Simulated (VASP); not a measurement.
Here is a VASP 6.6.1 calculation.

INCAR

```
  PREC = Accurate
  ENCUT = 520
  EDIFF = 1E-7
  ISMEAR = 0
  SIGMA = 0.05
  LREAL = Auto
  LASPH = T
  NELM = 100
  ALGO = Normal
  ISIF = 2
  LWAVE = F
  LCHARG = F
  LDIPOL = T
  IDIPOL = 3
  DIPOL = 0.5 0.5 0.500
  GGA = PE
  IVDW = 12
  IBRION = 2
  NSW = 90
  EDIFFG = -0.03
  KPAR = 2
```

KPOINTS

```
Automatic mesh
0
Gamma
  2 3 1
```

Contents of POSCAR:

```
HfO2
1.0
    7.1747300953      0.0000000000      0.0000000000
    0.0000000000      6.3274197452      0.0000000000
    0.0000000000      0.0000000000     20.7432884625
O Hf
16 8
Selective dynamics
Direct
    0.2500000000      0.5267463568      0.3856669117  F F F
    0.7500000000      0.5267463568      0.3856669117  F F F
    0.0000000000      0.9554113501      0.4006432643  F F F
    0.5000000000      0.9554113501      0.4006432643  F F F
    0.2500000000      0.1874655925      0.4568968530  F F F
    0.7500000000      0.1874655925      0.4568968530  F F F
    0.0000000000      0.6161305857      0.4718732056  F F F
    0.5000000000      0.6161305857      0.4718732056  F F F
    0.2500000000      0.8481848281      0.5281267944  T T T
    0.7500000000      0.8481848281      0.5281267944  T T T
    0.0000000000      0.2768498214      0.5431031470  T T T
    0.5000000000      0.2768498214      0.5431031470  T T T
    0.2500000000      0.5089040638      0.5993567357  T T T
    0.7500000000      0.5089040638      0.5993567357  T T T
    0.0000000000      0.9375690570      0.6143330883  T T T
    0.5000000000      0.9375690570      0.6143330883  T T T
    0.2500000000      0.8214384713      0.4287700587  F F F
    0.7500000000      0.8214384713      0.4287700587  F F F
    0.0000000000      0.3214384713      0.4287700587  F F F
    0.5000000000      0.3214384713      0.4287700587  F F F
    0.2500000000      0.1428769426      0.5712299413  T T T
    0.7500000000      0.1428769426      0.5712299413  T T T
    0.0000000000      0.6428769426      0.5712299413  T T T
    0.5000000000      0.6428769426      0.5712299413  T T T
```

Potentials or basis: VASP PAW PBE potentials, release 64 (O, Hf_pv).

The run is started by

```sh
$ cat potpaw_PBE.64/O/POTCAR potpaw_PBE.64/Hf_pv/POTCAR > POTCAR
$ mpirun -np 4 vasp_std > vasp.out
```

What does it give for the band gap on the k mesh?

3.82 eV.

What does it give for the energy gained by relaxing?

23.7 meV/atom.

What does it give for the dispersion energy per atom?

-0.147 eV.

The path:
| step | energy change (eV) | largest force on free atoms (eV/Å) | pressure (GPa) |
| --- | --- | --- | --- |
| 1 | 0.0000 | 1.6488 | -4.15 |
| 2 | -0.2252 | 0.9968 | -4.03 |
| 3 | -0.2558 | 0.7544 | -4.08 |
| 4 | -0.3559 | 0.5441 | -4.09 |
| 5 | -0.3901 | 0.8527 | -4.07 |
| 6 | -0.4585 | 0.4719 | -3.96 |
| 7 | -0.4916 | 0.5328 | -3.78 |
| 8 | -0.5267 | 0.2484 | -3.67 |
| 9 | -0.5274 | 0.2367 | -3.65 |
| 10 | -0.5445 | 0.2068 | -3.57 |
| 11 | -0.5613 | 0.1685 | -3.36 |
| 12 | -0.5664 | 0.1112 | -3.35 |
| 13 | -0.5665 | 0.1093 | -3.35 |
| 14 | -0.5681 | 0.0818 | -3.33 |
| 15 | -0.5683 | 0.0495 | -3.34 |
| 16 | -0.5689 | 0.0353 | -3.34 |
| 17 | -0.5689 | 0.0385 | -3.35 |
| 18 | -0.5693 | 0.0333 | -3.34 |
| 19 | -0.5694 | 0.0507 | -3.33 |
| 20 | -0.5696 | 0.0387 | -3.33 |
| 21 | -0.5696 | 0.0353 | -3.33 |
| 22 | -0.5696 | 0.0353 | -3.33 |
| 23 | -0.5698 | 0.0203 | -3.33 |

Caveat: the k points lie up to 0.44 Å⁻¹ apart; spin-orbit coupling is left out, which moves the levels of the heavy elements.

Run time: the PBE+D3(BJ) relaxation behind this (24 atoms in its input) took 83 min of wall time on 4 MPI ranks of Intel Xeon Platinum 8488C (Sapphire Rapids). The host was shared, so the time is rough.
